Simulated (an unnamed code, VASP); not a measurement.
# Two plane-wave programs on Li2O

```
CELL_PARAMETERS angstrom
2.97460 0.00000 0.00000
-1.48730 2.57608 0.00000
0.00000 0.00000 9.81829
ATOMIC_POSITIONS crystal
Li 0.66667 0.33333 0.65716
Li 0.66667 0.33333 0.84284
Li 0.33333 0.66667 0.15716
Li 0.33333 0.66667 0.34284
O 0.33333 0.66667 0.75000
O 0.66667 0.33333 0.25000
```

Change from the starting cell: species swapped into the Li2Mg type (P6_3/mmc, No. 194).

Alike in both runs: functional PBE; k mesh 5 × 5 × 1; occupations gaussian, width 0.15 eV; no spin polarisation.

The unnamed code relaxed the structure, and its values are those at the end. VASP's run is a single point on that final structure, the one shown.

```csv
,VASP,unnamed code
version,VASP 6.6.1,unnamed code
potentials or method,"VASP PAW PBE potentials, release 64 (Li_sv, O), cutoff 750 eV","scalar-relativistic, plane waves, PAW"
valence electrons in the cell,24,24
```

```csv
,VASP,unnamed code,unnamed code less VASP
gap on the k mesh at the Fermi level (eV),none,none,-
pressure (GPa),0.1,0.2,+0.13
rms of the force components (eV/Å),0.023,0.009,-0.0142
```

A gap of «none» marks a metal or a gap that the smearing closes.

The k mesh is coarse, so the values compare programs but aren't converged.

Time and hardware:

|  | unnamed code | VASP |
| --- | --- | --- |
| wall time | 7.9 s | not given |
| run on | 1 thread | 1 core |
| processor | Arm Neoverse V2 | Intel Xeon 8259CL |
| launch command | `dft run input.yaml --threads 1 --pin off --max-ram 2560MiB --backend cpu --events-out ev --progress --plain --runs-dir out` | `mpirun -np 1 vasp_std > vasp.out` |

Each time is that of a single run on a host shared with other jobs, which can slow it. The unnamed code's time covers its whole relaxation, of 12 steps. The unnamed code was a development build.
